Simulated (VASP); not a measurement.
Write the native input for VASP 6.6.1 that does the following.

| Quantity | Value |
| --- | --- |
| Task | single point |
| Functional | PBE |
| Potentials or basis | VASP PAW PBE potentials, release 64 (Cl) |
| Cutoff | 500 eV |
| k mesh | 15 × 15 × 15 |
| Occupations | fermi-dirac, width 0.1 eV |
| Spin | no spin polarisation |
| Dipole correction | no |
| Further INCAR settings | ALGO = Normal; EDIFF = 1e-06; NBANDS = 10 |

The structure of Cl lies in POSCAR:

```
Cl
1.0
    0.0000000000      2.2055584909      2.2055584909
    2.2055584909      0.0000000000      2.2055584909
    2.2055584909      2.2055584909      0.0000000000
Cl
1
Direct
    0.0000000000      0.0000000000      0.0000000000
```

These files were run (other wordings do the same):

INCAR

```
SYSTEM = Cl
  ALGO = Normal
  EDIFF = 1E-6
  ENCUT = 500
  GGA = PE
  GGA_COMPAT = .FALSE.
  ISIF = 2
  ISMEAR = -1
  LASPH = .TRUE.
  LCHARG = .FALSE.
  LREAL = .FALSE.
  LWAVE = .FALSE.
  NBANDS = 10
  NELM = 120
  PREC = Accurate
  SIGMA = 0.1
```

KPOINTS

```
k-points
0
G
  15 15 15
  0 0 0
```

Potentials or basis: VASP PAW PBE potentials, release 64 (Cl).

The run is started by

```bash
$ cat potpaw_PBE.64/Cl/POTCAR > POTCAR
$ mpirun -np 1 vasp_std > vasp.out
```

It gave:

* Pressure: -0.1 GPa
* Band gap on the k mesh: zero (an odd number of electrons rules out a gap without spin polarisation)

Caveat: an odd number of electrons without spin polarisation forces a metal; a magnetic or distorted state may lie lower.

It took 8.9 s on 1 thread of Intel(R) Xeon(R) Processor (Emerald Rapids), with other jobs on the host, peak memory 0.14 GiB.
